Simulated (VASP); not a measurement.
# BeCd2O (C2/m) in VASP: single point with PBE

Aim: the single point of BeCd2O with PBE.

Program: VASP 6.6.1. These are calculated values, not measurements. Logs are shortened: lines on timing, memory, paths and dates and some standing lists are left out, and cuts for length are marked.

### 1 The cell of the first run

Symmetry: C2/m, No. 12, monoclinic system. Conventional cell: a = 4.700 Å, b = 4.767 Å, c = 5.903 Å, α = 90.00°, β = 104.85°, γ = 90.00°. Be (site symmetry 2/m) has 6 Cd at 2.35 to 2.95 Å within 3.1 Å. Within 3.1 Å of Cd (site symmetry 2/m) lie 4 O at 2.35 to 2.38 Å and 2 Be at 2.95 Å. Within 3.1 Å of Cd (site symmetry 2/m) lie 4 Be at 2.35 to 2.38 Å and 2 O at 2.95 Å. O (site symmetry 2/m) has 6 Cd at 2.35 to 2.95 Å within 3.1 Å.

The cell was generated, and may not be a known phase.

### 2 Single point, PBE

File INCAR:

```
PREC = Accurate
ENCUT = 600
EDIFF = 1E-6
ISMEAR = 0
SIGMA = 0.2
LREAL = F
LASPH = T
NELM = 120
ALGO = Normal
ISIF = 2
LWAVE = F
LCHARG = F
GGA = PE
NBANDS = 24
GGA_COMPAT = F
```

File KPOINTS:

```
regular mesh
0
Gamma
  6 6 4
```

File POSCAR:

```
BeCd2O
1.0
    2.3495843212     -2.3833385057      0.0497226359
    2.3495843212      2.3833385057      0.0497226359
   -1.6328251772      0.0000000000      5.6726262904
Be Cd O
1 2 1
Direct
    0.0000000000      0.0000000000      0.5000000000
    0.0000000000      0.0000000000      0.0000000000
    0.5000000000      0.5000000000      0.5000000000
    0.5000000000      0.5000000000      0.0000000000
```

Potentials or basis: VASP PAW PBE potentials, release 64 (Be, Cd, O).

The run is started by

```console
$ cat potpaw_PBE.64/Be/POTCAR potpaw_PBE.64/Cd/POTCAR potpaw_PBE.64/O/POTCAR > POTCAR
$ mpirun -np 1 vasp_std > vasp.out
```

OUTCAR:

```text
PREC = Accurate
   ENCUT = 600
   EDIFF = 1E-6
   ISMEAR = 0
   LREAL = F
   LASPH = T
   NELM = 120
   ISIF = 2
   GGA = PE

 ion  position               nearest neighbor table
   1  0.000  0.000  0.500-   3 2.35   3 2.35   3 2.38   3 2.38   2 2.95   2 2.95
   2  0.000  0.000  0.000-   4 2.35   4 2.35   4 2.38   4 2.38   1 2.95   1 2.95   3 3.27   3 3.27

   3  0.500  0.500  0.500-   1 2.35   1 2.35   1 2.38   1 2.38   2 3.27   2 3.27
   4  0.500  0.500  0.000-   2 2.35   2 2.35   2 2.38   2 2.38

  LATTYP: Found a base centered monoclinic cell.
 ALAT       =     4.7002207705
 B/A-ratio  =     1.0141389616
 C/A-ratio  =     1.2558876071
 COS(beta)  =    -0.2562178085

  Lattice vectors:

 A1 = (   2.3495843212,  -2.3833385057,   0.0497226359)
 A2 = (   2.3495843212,   2.3833385057,   0.0497226359)
 A3 = (  -1.6328251772,   0.0000000000,   5.6726262904)

Analysis of symmetry for initial positions (statically):
=====================================================================
 Subroutine PRICEL returns:
 Original cell was already a primitive cell.

 Routine SETGRP: Setting up the symmetry group for a
 base centered monoclinic supercell.

 Subroutine GETGRP returns: Found  4 space group operations
 (whereof  4 operations were pure point group operations)
 out of a pool of  4 trial point group operations.

The static configuration has the point symmetry C_2h.

Analysis of symmetry for dynamics (positions and initial velocities):
=====================================================================
 Subroutine PRICEL returns:
 Original cell was already a primitive cell.

 Routine SETGRP: Setting up the symmetry group for a
 base centered monoclinic supercell.

 Subroutine GETGRP returns: Found  4 space group operations
 (whereof  4 operations were pure point group operations)
 out of a pool of  4 trial point group operations.

The dynamic configuration has the point symmetry C_2h.

 Subroutine INISYM returns: Found  4 space group operations
 (whereof  4 operations are pure point group operations),
 and found     1 'primitive' translations

----------------------------------------------------------------------------------------

                                     Primitive cell

  volume of cell :      63.9188

  direct lattice vectors                    reciprocal lattice vectors
     2.349584321 -2.383338506  0.049722636     0.211515171 -0.209789754  0.060883139
     2.349584321  2.383338506  0.049722636     0.211515171  0.209789754  0.060883139
    -1.632825177  0.000000000  5.672626290    -0.003708015  0.000000000  0.175217864

  length of vectors
     3.347136277  3.347136277  5.902949016     0.304067699  0.304067699  0.175257094

  position of ions in fractional coordinates (direct lattice)
     0.000000000  0.000000000  0.500000000
     0.000000000  0.000000000  0.000000000
     0.500000000  0.500000000  0.500000000
     0.500000000  0.500000000  0.000000000

  ion indices of the primitive-cell ions
   primitive index   ion index
                 1           1
                 2           2
                 3           3
                 4           4

----------------------------------------------------------------------------------------

 KPOINTS: regular mesh

Automatic generation of k-mesh.
 Grid dimensions read from file:
 generate k-points for:    6    6    4

 Generating k-lattice:

  Cartesian coordinates                     Fractional coordinates (reciprocal lattice)
     0.035252529 -0.034964959  0.010147190     0.166666667  0.000000000  0.000000000
     0.035252529  0.034964959  0.010147190     0.000000000  0.166666667  0.000000000
    -0.000927004  0.000000000  0.043804466     0.000000000  0.000000000  0.250000000

  Length of vectors
     0.050677950  0.050677950  0.043814274

  Shift w.r.t. Gamma in fractional coordinates (k-lattice)
     0.000000000  0.000000000  0.000000000

 Subroutine IBZKPT returns following result:
 ===========================================

 Found     47 irreducible k-points:

 Following reciprocal coordinates:
            Coordinates               Weight
  0.000000  0.000000  0.000000      1.000000
  0.166667 -0.000000  0.000000      4.000000
  0.333333  0.000000  0.000000      4.000000
  0.500000 -0.000000  0.000000      2.000000
  0.166667  0.166667  0.000000      2.000000
  0.333333  0.166667  0.000000      4.000000
[... 16 lines left out ...]
 -0.333333  0.166667  0.250000      4.000000
 -0.166667  0.166667  0.250000      4.000000
 [... further k-points ...]
   k-points           NKPTS =     47   k-points in BZ     NKDIM =     47   number of bands    NBANDS=     24
   number of dos      NEDOS =    301   number of ions     NIONS =      4
   total plane-waves  NPLWV =  37632
   dimension x,y,z NGX =    28 NGY =   28 NGZ =   48
   dimension x,y,z NGXF=    56 NGYF=   56 NGZF=   96
   ions per type =               1   2   1
   NGX,Y,Z   is equivalent  to a cutoff of  13.91, 13.91, 13.52 a.u.
   NGXF,Y,Z  is equivalent  to a cutoff of  27.81, 27.81, 27.04 a.u.
 SYSTEM =  unknown system
   PREC   = accura    normal or accurate (medium, high low for compatibility)
   ISTART =      0    job   : 0-new  1-cont  2-samecut
   ICHARG =      2    charge: 1-file 2-atom 10-const
   ISPIN  =      1    spin polarized calculation?
   LNONCOLLINEAR =      F non collinear calculations
   LSORBIT =      F    spin-orbit coupling
   LASPH  =      T    aspherical Exc in radial PAW
   ENCUT  =  600.0 eV  44.10 Ry    6.64 a.u.   6.69  6.69 11.79*2*pi/ulx,y,z
   NELM   =    120;   NELMIN=  2; NELMDL= -5     # of ELM steps
   EDIFF  = 0.1E-05   stopping-criterion for ELM
   LREAL  =      F    real-space projection
   EDIFFG = 0.1E-04   stopping-criterion for IOM
   NSW    =      0    number of steps for IOM
   IBRION =     -1    ionic relax: 0-MD 1-quasi-New 2-CG
   NFREE  =      0    steps in history (QN), initial steepest desc. (CG)
   ISIF   =      2    stress and relaxation
   ISYM   =      2    0-nonsym 1-usesym 2-fastsym
   POTIM  = 0.5000    time-step for ionic-motion
   TEBEG  =    0.0;   TEEND  =   0.0 temperature during run
   PSTRESS=    0.0 pullay stress
   NELECT =      32.0000    total number of electrons
   NUPDOWN=      -1.0000    fix difference up-down
   EMIN   =  10.00;   EMAX   =-10.00  energy-range for DOS
   EFERMI =   0.00;   METHOD = LEGACY
   ISMEAR =     0;   SIGMA  =   0.20  broadening in eV -4-tet -1-fermi 0-gaus
   EFERMI_NEDOS =   21; number of points for ismear=-14 and -15
   IALGO  =     38    algorithm
   IMIX   =      4    mixing-type and parameters
     AMIX     =   0.40;   BMIX     =  1.00
     AMIX_MAG =   1.60;   BMIX_MAG =  1.00
  volume/ion in A,a.u.               =      15.98       107.84
  Fermi-wavevector in a.u.,A,eV,Ry     =   1.299916  2.456485 22.990882  1.689782
  Thomas-Fermi vector in A             =   2.431149
   LORBIT       =      0    0 simple, 1 ext, 2 COOP (PROOUT), +10 PAW based schemes
   GGA     = PE    functional components
   LHFCALC =     F    Hartree Fock is set to
   AEXX    =    0.0000 exact exchange contribution
   IVDW    =     0    specifies the selected vdW correction
   LEPSILON=     F    determine dielectric tensor
   LRPA    =     F    only Hartree local field effects (RPA)
 non-spin polarized calculation
 Gauss-broadening in eV      SIGMA  =   0.20
  energy-cutoff  :      600.00
  volume of cell :       63.92
 maximum number of plane-waves:      2146
   NGX = 13   NGY = 13   NGZ = 23

 number of electron      32.0000015 magnetization

 Free energy of the ion-electron system (eV)
  ---------------------------------------------------
  ext. energy  EPLUGINS =         0.00000000
  ---------------------------------------------------
  free energy    TOTEN  =       -10.04175005 eV

  energy without entropy =      -10.02504914  energy(sigma->0) =      -10.03339960

 E-fermi :   2.7565     XC(G=0): -10.5704

 val. band max:        2.7392221320   @ k =  -0.1667   0.1667   0.0000
 cond. band min:       2.7677365839   @ k =   0.0000   0.0000   0.0000
 fundamental gap:      0.0285144519
 Fermi energy:         2.7564925283

 k-point     1 :       0.0000    0.0000    0.0000
  band No.  band energies     occupation
      1     -14.8352      2.00000
      2      -6.9782      2.00000
      3      -6.8619      2.00000
      4      -6.4125      2.00000
      5      -6.2618      2.00000
      6      -6.1719      2.00000
[... 16 lines left out ...]
     23      13.6868      0.00000
     24      13.8717      0.00000

 k-point     2 :       0.1667   -0.0000    0.0000
  band No.  band energies     occupation
      1     -14.7450      2.00000
      2      -6.9071      2.00000
      3      -6.7014      2.00000
      4      -6.5139      2.00000
      5      -6.2981      2.00000
      6      -6.1872      2.00000
[... 16 lines left out ...]
     23      12.7971      0.00000
     24      14.0281      0.00000

 k-point     3 :       0.3333    0.0000    0.0000
  band No.  band energies     occupation
      1     -14.5550      2.00000
      2      -6.8786      2.00000
      3      -6.7148      2.00000
      4      -6.4359      2.00000
      5      -6.2818      2.00000
      6      -6.1490      2.00000
[... 16 lines left out ...]
     23      12.5039      0.00000
     24      13.8314      0.00000
[... 514 lines left out ...]
 k-point    23 :      -0.3333    0.1667    0.2500
  band No.  band energies     occupation
      1     -14.5437      2.00000
      2      -6.8539      2.00000
      3      -6.6703      2.00000
      4      -6.4808      2.00000
      5      -6.3465      2.00000
      6      -6.2161      2.00000
[... 16 lines left out ...]
     23      12.3938      0.00000
     24      13.0203      0.00000

 k-point    24 :      -0.1667    0.1667    0.2500
  band No.  band energies     occupation
      1     -14.6803      2.00000
      2      -6.7158      2.00000
      3      -6.6834      2.00000
      4      -6.6024      2.00000
      5      -6.2920      2.00000
      6      -6.2550      2.00000
[... 16 lines left out ...]
     23      12.1734      0.00000
     24      13.2623      0.00000

 [... further k-points ...]

------------------------ aborting loop because EDIFF is reached ----------------------------------------

  FORCE on cell =-STRESS in cart. coord.  units (eV):
  Direction    XX          YY          ZZ          XY          YZ          ZX
  --------------------------------------------------------------------------------------
  -------------------------------------------------------------------------------------
  Total        0.3144659      0.3193867     -0.0380953      0.0000000      0.0000000     -0.0262920
  in kB        7.8823515      8.0056952     -0.9548893      0.0000000      0.0000000     -0.6590321
  external PRESSURE =       4.9777191 kB  Pullay stress =       0.0000000 kB

 VOLUME and BASIS-vectors are now :
 -----------------------------------------------------------------------------
  energy-cutoff  :      600.00
  volume of cell :       63.92
      direct lattice vectors                 reciprocal lattice vectors
     2.349584321 -2.383338506  0.049722636     0.211515171 -0.209789754  0.060883139
     2.349584321  2.383338506  0.049722636     0.211515171  0.209789754  0.060883139
    -1.632825177  0.000000000  5.672626290    -0.003708015  0.000000000  0.175217864

 POSITION                                       TOTAL-FORCE (eV/Angst)
 -----------------------------------------------------------------------------------
     -0.81641      0.00000      2.83631         0.000000      0.000000      0.000000
      0.00000      0.00000      0.00000         0.000000      0.000000      0.000000
      1.53317      0.00000      2.88604         0.000000     -0.000000      0.000000
      2.34958      0.00000      0.04972        -0.000000      0.000000      0.000000
 -----------------------------------------------------------------------------------
    total drift:                                0.000000      0.000000      0.000000

  FREE ENERGIE OF THE ION-ELECTRON SYSTEM (eV)
  ---------------------------------------------------
  free  energy   TOTEN  =       -10.0417500513 eV

  energy  without entropy=      -10.0250491389  energy(sigma->0) =      -10.03339960
```

Run time: 64 s. Hardware: 1 thread of Intel Xeon (Emerald Rapids), shared host; peak memory 0.24 GiB.

Results:

```yaml
Free_energy: -10.0418 eV
Pressure: 0.5 GPa
Band_gap_on_the_k_mesh: zero (bands 16 and 17 overlap by 0.37 eV)
```

Stress tensor (GPa, compression positive):
```
 0.79  0.00 -0.07
 0.00  0.80  0.00
-0.07  0.00 -0.10
```

Caveat: semilocal functionals underestimate gaps, and a narrow one can read as zero.

The gap in the log of VASP goes by the Fermi energy; the results here count the filled bands.